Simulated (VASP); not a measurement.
# Fe (P6_3/mmc) in VASP: further runs

Fe is run at these levels: PBE; tasks: electric field gradients.

Everything below comes from runs of VASP 6.6.1. Logs are shortened: lines on timing, memory, paths and dates and some standing lists are left out, and cuts for length are marked.

## 1. The cell of the first run

It takes space group P6_3/mmc (No. 194, hexagonal). The conventional cell has a = 2.426 Å, b = 2.426 Å, c = 3.829 Å, α = 90.00°, β = 90.00°, γ = 120.00°. Within 3.1 Å of Fe (site symmetry -6m2) lie 12 Fe at 2.37 to 2.43 Å.

## 2. Electric field gradients, PBE (volume scaled by 0.99)

INCAR reads:

```
PREC     = Accurate       # precision mode
ENCUT    = 520            # plane-wave cutoff, eV
EDIFF    = 1E-8           # SCF threshold, eV
ISMEAR   = -1             # smearing method
SIGMA    = 0.08           # smearing width, eV
LREAL    = F              # projectors in reciprocal space
LASPH    = T              # aspherical terms in the spheres
NELM     = 100            # most SCF steps
ALGO     = Normal         # electronic algorithm
ISIF     = 2              # what is computed and relaxed
LWAVE    = F              # write WAVECAR
LCHARG   = F              # write CHGCAR
GGA      = PE             # functional
LEFG     = T            
NBANDS   = 15             # bands
```

KPOINTS reads:

```
Automatic mesh
0
Gamma
  17 17 10
```

POSCAR reads:

```
Fe
1.0
    2.4260165292      0.0000000000      0.0000000000
   -1.2130082646      2.1009919443      0.0000000000
    0.0000000000      0.0000000000      3.8290850949
Fe
2
Direct
    0.3333333333      0.6666666667      0.2500000000
    0.6666666667      0.3333333333      0.7500000000
```

Potentials or basis: VASP PAW PBE potentials, release 64 (Fe).

On the command line:

```bash
cat potpaw_PBE.64/Fe/POTCAR > POTCAR
mpirun -np 1 vasp_std > vasp.out
```

OUTCAR:

```text
PREC = Accurate
   ENCUT = 520
   EDIFF = 1E-8
   ISMEAR = -1
   LREAL = F
   LASPH = T
   NELM = 100
   ISIF = 2
   GGA = PE

 ion  position               nearest neighbor table
   1  0.333  0.667  0.250-   2 2.37   2 2.37   2 2.37   2 2.37   2 2.37   2 2.37
   2  0.667  0.333  0.750-   1 2.37   1 2.37   1 2.37   1 2.37   1 2.37   1 2.37

  LATTYP: Found a hexagonal cell.
 ALAT       =     2.4260165292
 C/A-ratio  =     1.5783425417

  Lattice vectors:

 A1 = (   2.4260165292,   0.0000000000,   0.0000000000)
 A2 = (  -1.2130082646,   2.1009919443,   0.0000000000)
 A3 = (   0.0000000000,   0.0000000000,   3.8290850949)

Analysis of symmetry for initial positions (statically):
=====================================================================
 Subroutine PRICEL returns:
 Original cell was already a primitive cell.

 Routine SETGRP: Setting up the symmetry group for a
 hexagonal supercell.

 Subroutine GETGRP returns: Found 24 space group operations
 (whereof 12 operations were pure point group operations)
 out of a pool of 24 trial point group operations.

The static configuration has the point symmetry D_3d.
 The point group associated with its full space group is D_6h.

Analysis of symmetry for dynamics (positions and initial velocities):
=====================================================================
 Subroutine PRICEL returns:
 Original cell was already a primitive cell.

 Routine SETGRP: Setting up the symmetry group for a
 hexagonal supercell.

 Subroutine GETGRP returns: Found 24 space group operations
 (whereof 12 operations were pure point group operations)
 out of a pool of 24 trial point group operations.

The dynamic configuration has the point symmetry D_3d.
 The point group associated with its full space group is D_6h.

 Subroutine INISYM returns: Found 24 space group operations
 (whereof 12 operations are pure point group operations),
 and found     1 'primitive' translations

----------------------------------------------------------------------------------------

                                     Primitive cell

  volume of cell :      19.5170

  direct lattice vectors                    reciprocal lattice vectors
     2.426016529  0.000000000  0.000000000     0.412198346  0.237982826  0.000000000
    -1.213008265  2.100991944  0.000000000     0.000000000  0.475965652  0.000000000
     0.000000000  0.000000000  3.829085095     0.000000000  0.000000000  0.261158991

  length of vectors
     2.426016529  2.426016529  3.829085095     0.475965652  0.475965652  0.261158991

  position of ions in fractional coordinates (direct lattice)
     0.333333333  0.666666667  0.250000000
     0.666666667  0.333333333  0.750000000

  ion indices of the primitive-cell ions
   primitive index   ion index
                 1           1
                 2           2

----------------------------------------------------------------------------------------

 KPOINTS: Automatic mesh

Automatic generation of k-mesh.
 Grid dimensions read from file:
 generate k-points for:   17   17   10

 Generating k-lattice:

  Cartesian coordinates                     Fractional coordinates (reciprocal lattice)
     0.024246962  0.013998990  0.000000000     0.058823529  0.000000000  0.000000000
     0.000000000  0.027997980  0.000000000     0.000000000  0.058823529  0.000000000
     0.000000000  0.000000000  0.026115899     0.000000000  0.000000000  0.100000000

  Length of vectors
     0.027997980  0.027997980  0.026115899

  Shift w.r.t. Gamma in fractional coordinates (k-lattice)
     0.000000000  0.000000000  0.000000000

 Subroutine IBZKPT returns following result:
 ===========================================

 Found    198 irreducible k-points:

 Following reciprocal coordinates:
[... 34 lines left out ...]
 SYSTEM =  unknown system
   PREC   = accura    normal or accurate (medium, high low for compatibility)
   ISTART =      0    job   : 0-new  1-cont  2-samecut
   ICHARG =      2    charge: 1-file 2-atom 10-const
   ISPIN  =      1    spin polarized calculation?
   LNONCOLLINEAR =      F non collinear calculations
   LSORBIT =      F    spin-orbit coupling
   LASPH  =      T    aspherical Exc in radial PAW
   ENCUT  =  520.0 eV  38.22 Ry    6.18 a.u.   4.51  4.51  7.12*2*pi/ulx,y,z
   NELM   =    100;   NELMIN=  2; NELMDL= -5     # of ELM steps
   EDIFF  = 0.1E-07   stopping-criterion for ELM
   LREAL  =      F    real-space projection
   EDIFFG = 0.1E-06   stopping-criterion for IOM
   NSW    =      0    number of steps for IOM
   IBRION =     -1    ionic relax: 0-MD 1-quasi-New 2-CG
   NFREE  =      0    steps in history (QN), initial steepest desc. (CG)
   ISIF   =      2    stress and relaxation
   ISYM   =      2    0-nonsym 1-usesym 2-fastsym
   POTIM  = 0.5000    time-step for ionic-motion
   TEBEG  =    0.0;   TEEND  =   0.0 temperature during run
   PSTRESS=    0.0 pullay stress
   NELECT =      16.0000    total number of electrons
   NUPDOWN=      -1.0000    fix difference up-down
   EMIN   =  10.00;   EMAX   =-10.00  energy-range for DOS
   EFERMI =   0.00;   METHOD = LEGACY
   ISMEAR =    -1;   SIGMA  =   0.08  broadening in eV -4-tet -1-fermi 0-gaus
   EFERMI_NEDOS =   21; number of points for ismear=-14 and -15
   IALGO  =     38    algorithm
   IMIX   =      4    mixing-type and parameters
     AMIX     =   0.40;   BMIX     =  1.00
     AMIX_MAG =   1.60;   BMIX_MAG =  1.00
  volume/ion in A,a.u.               =       9.76        65.85
  Fermi-wavevector in a.u.,A,eV,Ry     =   1.532182  2.895405 31.940800  2.347583
  Thomas-Fermi vector in A             =   2.639424
   LORBIT       =      0    0 simple, 1 ext, 2 COOP (PROOUT), +10 PAW based schemes
   GGA     = PE    functional components
   LHFCALC =     F    Hartree Fock is set to
   AEXX    =    0.0000 exact exchange contribution
   IVDW    =     0    specifies the selected vdW correction
   LEPSILON=     F    determine dielectric tensor
   LRPA    =     F    only Hartree local field effects (RPA)
 non-spin polarized calculation
  energy-cutoff  :      520.00
  volume of cell :       19.52
 maximum number of plane-waves:       543
 NGX is ok and might be reduce to    18
   NGX =  9   NGY =  9   NGZ = 15

 number of electron      15.9999997 magnetization

 Free energy of the ion-electron system (eV)
  ---------------------------------------------------
  ext. energy  EPLUGINS =         0.00000000
  ---------------------------------------------------
  free energy    TOTEN  =       -16.29958589 eV

  energy without entropy =      -16.24685961  energy(sigma->0) =      -16.27322275

 E-fermi :   7.4144     XC(G=0): -14.0468

 val. band max:        7.4112640050   @ k =   0.2941  -0.0000   0.2000
 cond. band min:       7.4157238121   @ k =   0.2941  -0.0000   0.0000
 fundamental gap:      0.0044598071
 Fermi energy:         7.4143573925

 k-point     1 :       0.0000    0.0000    0.0000
  band No.  band energies     occupation
      1      -1.7573      2.00000
      2       2.2149      2.00000
      3       5.6503      2.00000
      4       5.6503      2.00000
      5       5.8023      2.00000
      6       6.1512      2.00000
      7       6.1512      2.00000
      8       6.5053      1.99998
      9       6.5053      1.99998
     10       7.9921      0.00146
     11       8.1679      0.00016
     12       8.1679      0.00016
     13      16.6586      0.00000
     14      29.6362      0.00000
[... 401 lines left out ...]
      2       3.5467      2.00000
      3       3.8853      2.00000
      4       4.0698      2.00000
      5       5.3985      2.00000
      6       5.8210      2.00000
      7       6.2313      2.00000
      8       6.9188      1.99593
      9       7.5275      0.39120
     10       8.0887      0.00044
     11       8.3970      0.00001
     12      15.0487      0.00000
     13      17.0593      0.00000
     14      21.2480      0.00000
     15      22.0890      0.00000

 [... further k-points ...]

------------------------ aborting loop because EDIFF is reached ----------------------------------------

  FORCE on cell =-STRESS in cart. coord.  units (eV):
  Direction    XX          YY          ZZ          XY          YZ          ZX
  --------------------------------------------------------------------------------------
  -------------------------------------------------------------------------------------
  Total        1.5991475      1.5991475      1.7568342      0.0000000      0.0000000      0.0000000
  in kB      131.2761846    131.2761846    144.2208975      0.0000000      0.0000000      0.0000000
  external PRESSURE =     135.5910889 kB  Pullay stress =       0.0000000 kB

 VOLUME and BASIS-vectors are now :
 -----------------------------------------------------------------------------
  energy-cutoff  :      520.00
  volume of cell :       19.52
      direct lattice vectors                 reciprocal lattice vectors
     2.426016529  0.000000000  0.000000000     0.412198346  0.237982826  0.000000000
    -1.213008265  2.100991944  0.000000000     0.000000000  0.475965652  0.000000000
     0.000000000  0.000000000  3.829085095     0.000000000  0.000000000  0.261158991

 POSITION                                       TOTAL-FORCE (eV/Angst)
 -----------------------------------------------------------------------------------
     -0.00000      1.40066      0.95727         0.000000      0.000000      0.000000
      1.21301      0.70033      2.87181        -0.000000     -0.000000      0.000000
 -----------------------------------------------------------------------------------
    total drift:                                0.000000     -0.000000     -0.000000

  FREE ENERGIE OF THE ION-ELECTRON SYSTEM (eV)
  ---------------------------------------------------
  free  energy   TOTEN  =       -16.2995858940 eV

  energy  without entropy=      -16.2468596109  energy(sigma->0) =      -16.27322275

 Electric field gradients (V/A^2)
---------------------------------------------------------------------
 ion       V_xx      V_yy      V_zz      V_xy      V_xz      V_yz
---------------------------------------------------------------------
   1       3.985     3.986    -7.971     0.000     0.000    -0.000
   2       3.985     3.986    -7.971     0.000    -0.000     0.000
---------------------------------------------------------------------

 Electric field gradients after diagonalization (V/A^2)
 (convention: |V_zz| > |V_xx| > |V_yy|)
----------------------------------------------------------------------
 ion       V_xx      V_yy      V_zz     asymmetry (V_yy - V_xx)/ V_zz
----------------------------------------------------------------------
   1       3.986     3.985    -7.971       0.000
   2       3.986     3.985    -7.971       0.000
----------------------------------------------------------------------

           NMR quadrupolar parameters

 Cq : quadrupolar parameter    Cq=e*Q*V_zz/h
 eta: asymmetry parameters     (V_yy - V_xx)/ V_zz
 Q  : nuclear electric quadrupole moment in mb (millibarn)
----------------------------------------------------------------------
 ion       Cq(MHz)       eta       Q (mb)
----------------------------------------------------------------------
   1      -0.019       0.000       1.000
   2      -0.019       0.000       1.000
----------------------------------------------------------------------
```

It took 39 s on 1 thread of AMD EPYC 7R13 (Zen 3), shared host; peak memory 0.13 GiB.

Results:

| Quantity | Value |
| --- | --- |
| Free energy | -16.2996 eV |
| Pressure | 13.6 GPa |
| Band gap on the k mesh | zero (band 8 reaches 8.30 eV, above the bottom of band 9 at 6.36 eV) |

Stress tensor (GPa, compression positive):
```
13.13  0.00  0.00
 0.00 13.13  0.00
 0.00  0.00 14.42
```

Electric field gradients, principal values (V/Å²):
```csv
atom,least,middle,greatest (by size)
1 Fe,3.985,3.986,-7.971
2 Fe,3.985,3.986,-7.971
```

Caveat: without QUAD_EFG the Cq values of the log hold for a quadrupole moment of 1 mb, not for the nuclei; the run has no spin polarisation.

(Continued in part 2 of 2.)
